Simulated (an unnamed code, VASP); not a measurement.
# Mg2Be in VASP and in the unnamed code

```
Mg Be
1.0
     6.48896    0.00000    0.00000
     0.00000    6.48896    0.00000
     0.00000    0.00000    2.95878
Mg Be
4 2
Direct
  0.27274 0.27274 0.00000
  0.22726 0.77274 0.50000
  0.72726 0.72726 0.00000
  0.77274 0.22726 0.50000
  0.00000 0.00000 0.00000
  0.50000 0.50000 0.50000
```

Alike in both runs: functional PBE; k mesh 6 × 6 × 14; occupations gaussian, width 0.1 eV; no spin polarisation.

The unnamed code relaxed the structure, and its values are those at the end. VASP's run is a single point on that final structure, the one shown.

```csv
,VASP,unnamed code
version,VASP 6.6.1,unnamed code
potentials or method,"VASP PAW PBE potentials, release 64 (Mg, Be)","scalar-relativistic, plane waves, PAW"
plane-wave cutoff (eV),520,420
valence electrons in the cell,12,44
```

```csv
,VASP,unnamed code,unnamed code less VASP
gap on the k mesh at the Fermi level (eV),none,none,-
pressure (GPa),-0.1,0.0,+0.06
```

A gap of «none» marks a metal or a gap that the smearing closes. VASP's potentials hold 12 valence electrons a cell and the unnamed code's 44, so a difference there can come from the potentials and not from the codes.

Time and hardware:

- unnamed code: 55 s of wall time on 1 thread of an Arm Neoverse V2, started by `dft run input.yaml --threads 1 --pin off --max-ram 2560MiB --backend cpu --events-out ev --progress --plain --runs-dir out`.

Each time is that of a single run on a shared host, so it is rough. The unnamed code's time covers its whole relaxation, of 4 steps. The unnamed code was a development build.
